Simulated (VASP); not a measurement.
# WS2 in VASP: notebook, part 2 of 2

VASP 6.6.1. Earlier steps stand in the parts before.

## (4) Single point, PBE+D3(BJ) (layers slid over each other)

Input file INCAR:

```
SYSTEM = WS2
PREC     = Accurate       ! precision mode
ENCUT    = 400            ! plane-wave cutoff, eV
EDIFF    = 1E-6           ! SCF threshold, eV
ISMEAR   = 0              ! smearing method
SIGMA    = 0.05           ! smearing width, eV
LREAL    = .FALSE.        ! projectors in reciprocal space
LASPH    = .TRUE.         ! aspherical terms in the spheres
NELM     = 120            ! most SCF steps
ALGO     = Normal         ! electronic algorithm
ISIF     = 2              ! what is computed and relaxed
LWAVE    = .FALSE.        ! write WAVECAR
LCHARG   = .FALSE.        ! write CHGCAR
LDIPOL   = .TRUE.       
IDIPOL   = 3            
DIPOL    = 0.5 0.5 0.399
GGA      = PE             ! functional
IVDW     = 12             ! dispersion correction
NBANDS   = 35             ! bands
GGA_COMPAT= .FALSE.      
NELMDL   = -8
```

Input file KPOINTS:

```
regular mesh
0
G
  9 9 1
  0 0 0
```

Input file POSCAR:

```
WS2
1.0
    3.1595943651      0.0000000000      0.0000000000
   -1.5797971825      2.7362889858      0.0000000000
    0.0000000000      0.0000000000     23.8037626951
W S
2 4
Direct
    0.0000000000      0.0000000000      0.2552512706
    1.3333333333      1.6666666667      0.5426798354
    0.3333333333      0.6666666667      0.3214567985
    0.3333333333      0.6666666667      0.1890457428
    1.0000000000      1.0000000000      0.6088853632
    1.0000000000      1.0000000000      0.4764743076
```

Potentials or basis: VASP PAW PBE potentials, release 64 (W_sv, S).

Started as:

```sh
$ cat potpaw_PBE.64/W_sv/POTCAR potpaw_PBE.64/S/POTCAR > POTCAR
$ mpirun -np 1 vasp_std > vasp.out
```

OUTCAR:

```text
SYSTEM = WS2
   PREC = Accurate
   ENCUT = 400
   EDIFF = 1E-6
   ISMEAR = 0
   LREAL = .FALSE.
   LASPH = .TRUE.
   NELM = 120
   ISIF = 2
   GGA = PE
   IVDW = 12
   NELMDL = -8
 IVDW          = 12

 ion  position               nearest neighbor table
   1  0.000  0.000  0.255-   4 2.41   4 2.41   4 2.41   3 2.41   3 2.41   3 2.41
   2  0.333  0.667  0.543-   5 2.41   6 2.41   5 2.41   6 2.41   5 2.41   6 2.41
   3  0.333  0.667  0.321-   1 2.41   1 2.41   1 2.41
   4  0.333  0.667  0.189-   1 2.41   1 2.41   1 2.41
   5  0.000  0.000  0.609-   2 2.41   2 2.41   2 2.41
   6  0.000  0.000  0.476-   2 2.41   2 2.41   2 2.41

  LATTYP: Found a hexagonal cell.
 ALAT       =     3.1595943651
 C/A-ratio  =     7.5338033762

  Lattice vectors:

 A1 = (   3.1595943651,   0.0000000000,   0.0000000000)
 A2 = (  -1.5797971825,   2.7362889858,   0.0000000000)
 A3 = (   0.0000000000,   0.0000000000,  23.8037626951)

Analysis of symmetry for initial positions (statically):
=====================================================================
 Subroutine PRICEL returns:
 Original cell was already a primitive cell.

 Routine SETGRP: Setting up the symmetry group for a
 hexagonal supercell.

 Subroutine GETGRP returns: Found 12 space group operations
 (whereof  6 operations were pure point group operations)
 out of a pool of 24 trial point group operations.

The static configuration has the point symmetry C_3v.
 The point group associated with its full space group is D_3d.

Analysis of symmetry for dynamics (positions and initial velocities):
=====================================================================
 Subroutine PRICEL returns:
 Original cell was already a primitive cell.

 Routine SETGRP: Setting up the symmetry group for a
 hexagonal supercell.

 Subroutine GETGRP returns: Found 12 space group operations
 (whereof  6 operations were pure point group operations)
 out of a pool of 24 trial point group operations.

The dynamic configuration has the point symmetry C_3v.
 The point group associated with its full space group is D_3d.

 Subroutine INISYM returns: Found 12 space group operations
 (whereof  6 operations are pure point group operations),
 and found     1 'primitive' translations

----------------------------------------------------------------------------------------

                                     Primitive cell

  volume of cell :     205.7969

  direct lattice vectors                    reciprocal lattice vectors
     3.159594365  0.000000000  0.000000000     0.316496323  0.182729238  0.000000000
    -1.579797182  2.736288986  0.000000000     0.000000000  0.365458475  0.000000000
     0.000000000  0.000000000 23.803762695     0.000000000  0.000000000  0.042010165

  length of vectors
     3.159594365  3.159594365 23.803762695     0.365458475  0.365458475  0.042010165

  position of ions in fractional coordinates (direct lattice)
     0.000000000  0.000000000  0.255251271
     0.333333333  0.666666667  0.542679835
     0.333333333  0.666666667  0.321456799
     0.333333333  0.666666667  0.189045743
     0.000000000  0.000000000  0.608885363
     0.000000000  0.000000000  0.476474308

  ion indices of the primitive-cell ions
[... 47 lines left out ...]
  0.333333  0.333333  0.000000      2.000000
   k-points           NKPTS =     12   k-points in BZ     NKDIM =     12   number of bands    NBANDS=     35
   number of dos      NEDOS =    301   number of ions     NIONS =      6
   total plane-waves  NPLWV =  92160
   dimension x,y,z NGX =    24 NGY =   24 NGZ =  160
   dimension x,y,z NGXF=    48 NGYF=   48 NGZF=  320
   ions per type =               2   4
   NGX,Y,Z   is equivalent  to a cutoff of  12.63, 12.63, 11.17 a.u.
   NGXF,Y,Z  is equivalent  to a cutoff of  25.26, 25.26, 22.35 a.u.
 SYSTEM =  WS2
   PREC   = accura    normal or accurate (medium, high low for compatibility)
   ISTART =      0    job   : 0-new  1-cont  2-samecut
   ICHARG =      2    charge: 1-file 2-atom 10-const
   ISPIN  =      1    spin polarized calculation?
   LNONCOLLINEAR =      F non collinear calculations
   LSORBIT =      F    spin-orbit coupling
   LASPH  =      T    aspherical Exc in radial PAW
   ENCUT  =  400.0 eV  29.40 Ry    5.42 a.u.   5.15  5.15 38.82*2*pi/ulx,y,z
   NELM   =    120;   NELMIN=  2; NELMDL= -8     # of ELM steps
   EDIFF  = 0.1E-05   stopping-criterion for ELM
   LREAL  =      F    real-space projection
   EDIFFG = 0.1E-04   stopping-criterion for IOM
   NSW    =      0    number of steps for IOM
   IBRION =     -1    ionic relax: 0-MD 1-quasi-New 2-CG
   NFREE  =      0    steps in history (QN), initial steepest desc. (CG)
   ISIF   =      2    stress and relaxation
   ISYM   =      2    0-nonsym 1-usesym 2-fastsym
   POTIM  = 0.5000    time-step for ionic-motion
   TEBEG  =    0.0;   TEEND  =   0.0 temperature during run
   PSTRESS=    0.0 pullay stress
   NELECT =      52.0000    total number of electrons
   NUPDOWN=      -1.0000    fix difference up-down
   EMIN   =  10.00;   EMAX   =-10.00  energy-range for DOS
   EFERMI =   0.00;   METHOD = LEGACY
   ISMEAR =     0;   SIGMA  =   0.05  broadening in eV -4-tet -1-fermi 0-gaus
   EFERMI_NEDOS =   21; number of points for ismear=-14 and -15
   IALGO  =     38    algorithm
   IMIX   =      4    mixing-type and parameters
     AMIX     =   0.40;   BMIX     =  1.00
     AMIX_MAG =   1.60;   BMIX_MAG =  1.00
  volume/ion in A,a.u.               =      34.30       231.46
  Fermi-wavevector in a.u.,A,eV,Ry     =   1.034974  1.955818 14.574182  1.071172
  Thomas-Fermi vector in A             =   2.169296
   LORBIT       =      0    0 simple, 1 ext, 2 COOP (PROOUT), +10 PAW based schemes
   GGA     = PE    functional components
   LHFCALC =     F    Hartree Fock is set to
   AEXX    =    0.0000 exact exchange contribution
   IVDW    =    12    specifies the selected vdW correction
   LEPSILON=     F    determine dielectric tensor
   LRPA    =     F    only Hartree local field effects (RPA)
 non-spin polarized calculation
 Gauss-broadening in eV      SIGMA  =   0.05
  energy-cutoff  :      400.00
  volume of cell :      205.80
 maximum number of plane-waves:      3765
 NGX is ok and might be reduce to    24
   NGX = 11   NGY = 11   NGZ = 77

 dipolmoment           0.000000      0.000000      0.000014 electrons x Angstroem

 number of electron      51.9999996 magnetization

 dipolmoment           0.000000      0.000000     -0.000004 electrons x Angstroem

 Free energy of the ion-electron system (eV)
  ---------------------------------------------------
  ext. energy  EPLUGINS =         0.00000000
  ---------------------------------------------------
  free energy    TOTEN  =       -47.33207401 eV

  energy without entropy =      -47.33207401  energy(sigma->0) =      -47.33207401

 E-fermi :   1.1296     XC(G=0):  -6.1940

 val. band max:        0.9012479219   @ k =   0.0000   0.0000   0.0000
 cond. band min:       2.7346243408   @ k =   0.3333   0.3333   0.0000
 fundamental gap:      1.8333764188
 Fermi energy:         1.1296171647

 k-point     1 :       0.0000    0.0000    0.0000
  band No.  band energies     occupation
      1     -73.1955      2.00000
      2     -73.1955      2.00000
      3     -37.4462      2.00000
      4     -37.4462      2.00000
      5     -37.2722      2.00000
      6     -37.2722      2.00000
[... 445 lines left out ...]
     34       6.4338      0.00000
     35       7.4778      0.00000

------------------------ aborting loop because EDIFF is reached ----------------------------------------

 vacuum level on the upper side and lower side of the slab       (xc-potential included)        -0.148        -0.150

 Edisp (eV)   -2.07493

 E8    (eV) :    -0.9017

  FORCE on cell =-STRESS in cart. coord.  units (eV):
  Direction    XX          YY          ZZ          XY          YZ          ZX
  --------------------------------------------------------------------------------------
  -------------------------------------------------------------------------------------
  Total      -0.20982    -0.20982    -0.69721    -0.00000     0.00000     0.00000
  in kB      -1.63349    -1.63349    -5.42798    -0.00000     0.00000     0.00000
  external pressure =       -2.90 kB  Pullay stress =        0.00 kB

 VOLUME and BASIS-vectors are now :
 -----------------------------------------------------------------------------
  energy-cutoff  :      400.00
  volume of cell :      205.80
      direct lattice vectors                 reciprocal lattice vectors
     3.159594365  0.000000000  0.000000000     0.316496323  0.182729238  0.000000000
    -1.579797182  2.736288986  0.000000000     0.000000000  0.365458475  0.000000000
     0.000000000  0.000000000 23.803762695     0.000000000  0.000000000  0.042010165

 POSITION                                       TOTAL-FORCE (eV/Angst)
 -----------------------------------------------------------------------------------
      0.00000      0.00000      6.07594         0.000000     -0.000000      0.042757
     -0.00000      1.82419     12.91782        -0.000000      0.000000     -0.042757
     -0.00000      1.82419      7.65188         0.000000      0.000000      0.083089
     -0.00000      1.82419      4.50000        -0.000000     -0.000000      0.001843
      0.00000      0.00000     14.49376        -0.000000      0.000000     -0.001843
      0.00000      0.00000     11.34188        -0.000000      0.000000     -0.083089
 -----------------------------------------------------------------------------------
    total drift:                                0.000000     -0.000000     -0.000298

  FREE ENERGIE OF THE ION-ELECTRON SYSTEM (eV)
  ---------------------------------------------------
  free  energy   TOTEN  =       -49.4070009447 eV

  energy  without entropy=      -49.4070009447  energy(sigma->0) =      -49.40700094

 vacuum level on the upper side and lower side of the slab         6.360         6.359
```

It took 3.1 min on 1 thread of Intel Xeon 8259CL, shared host; peak memory 0.31 GiB.

What came out:

- Free energy: -49.4070 eV
- Largest force: 0.083 eV/Å
- Band gap on the k mesh: 1.83 eV (least direct gap 1.91 eV)
- Dispersion energy per atom: -0.346 eV

Forces on the atoms (eV/Å):
```
W    0.000  0.000  0.043
W    0.000  0.000 -0.043
S    0.000  0.000  0.083
S    0.000  0.000  0.002
S    0.000  0.000 -0.002
S    0.000  0.000 -0.083
```

Levels at points of the mesh, in eV from the valence-band top:
```tsv
k point	band 24	band 25	band 26	band 27	band 28	band 29
(0.00, 0.00, 0.00)	-1.66	-0.37	0.00	2.84	2.84	2.85
```

Caveat: the cell differs from its parent crystal (layers slid over each other); spin-orbit coupling is left out, which moves the levels of the heavy elements.

## (5) Single point, PBE+D3(BJ)

Input file INCAR:

```
ALGO     = Normal         # electronic algorithm
DIPOL    = 0.5 0.5 0.399
EDIFF    = 1E-6           # SCF threshold, eV
ENCUT    = 400            # plane-wave cutoff, eV
GGA      = PE             # functional
GGA_COMPAT= False        
IDIPOL   = 3            
ISIF     = 2              # what is computed and relaxed
ISMEAR   = 0              # smearing method
IVDW     = 12             # dispersion correction
LASPH    = True           # aspherical terms in the spheres
LCHARG   = True           # write CHGCAR
LDIPOL   = True         
LELF     = True           # ELF
LREAL    = False          # projectors in reciprocal space
LVACPOTAV= True         
LVHAR    = True         
LWAVE    = False          # write WAVECAR
NBANDS   = 35             # bands
NELM     = 120            # most SCF steps
NELMDL   = -8           
PREC     = Accurate       # precision mode
SIGMA    = 0.05           # smearing width, eV
```

Input file KPOINTS:

```
k-points
0
Gamma
  9 9 1
```

Input file POSCAR:

```
WS2
1.0
    3.1595943651      0.0000000000      0.0000000000
   -1.5797971825      2.7362889858      0.0000000000
    0.0000000000      0.0000000000     23.8037626951
W S
2 4
Direct
    0.0000000000      0.0000000000      0.2552512706
    1.0000000000      2.0000000000      0.5426798354
    0.3333333333      0.6666666667      0.3214567985
    0.3333333333      0.6666666667      0.1890457428
    0.6666666667      1.3333333333      0.6088853632
    0.6666666667      1.3333333333      0.4764743076
```

Started as:

```sh
$ cat potpaw_PBE.64/W_sv/POTCAR potpaw_PBE.64/S/POTCAR > POTCAR
$ mpirun -np 1 vasp_std > vasp.out
```

Wall time 3.2 min (1 thread of Intel Xeon 8259CL, shared host); peak memory 0.31 GiB.

Results (log left out):

```
Free energy                : -49.4025 eV
Largest force              : 0.070 eV/Å
Band gap on the k mesh     : 1.83 eV (least direct gap 1.92 eV)
Dispersion energy per atom : -0.346 eV
```

Forces on the atoms (eV/Å):
```
W    0.000  0.000  0.045
W    0.000  0.000 -0.045
S    0.000  0.000  0.070
S    0.000  0.000  0.001
S    0.000  0.000 -0.001
S    0.000  0.000 -0.070
```

Levels at points of the mesh, in eV from the valence-band top:
| k point | band 23 | band 24 | band 25 | band 26 | band 27 | band 28 | band 29 | band 30 |
| --- | --- | --- | --- | --- | --- | --- | --- | --- |
| (0.00, 0.00, 0.00) | -1.66 | -1.66 | -0.38 | 0.00 | 2.83 | 2.83 | 2.85 | 2.85 |

Caveat: spin-orbit coupling is left out, which moves the levels of the heavy elements.

## (6) Summary

```csv
cell,gap on the mesh (eV),largest force (eV/Å)
"as given, atomic positions A",1.81,0.03
"as given, atomic positions B",1.83,0.07
"as given, atomic positions C",1.83,0.08
```

Alike in all rows: task single point; level PBE+D3(BJ); potentials or basis VASP PAW PBE potentials, release 64 (W_sv, S); no spin polarisation; k mesh 9 × 9 × 1; cutoff (eV) 400; smearing gaussian 0.05 eV.

Caveats: spin-orbit coupling is left out, which moves the levels of the heavy elements.

Total energies depend on the potentials used, so only differences within one code and one set of settings carry meaning.
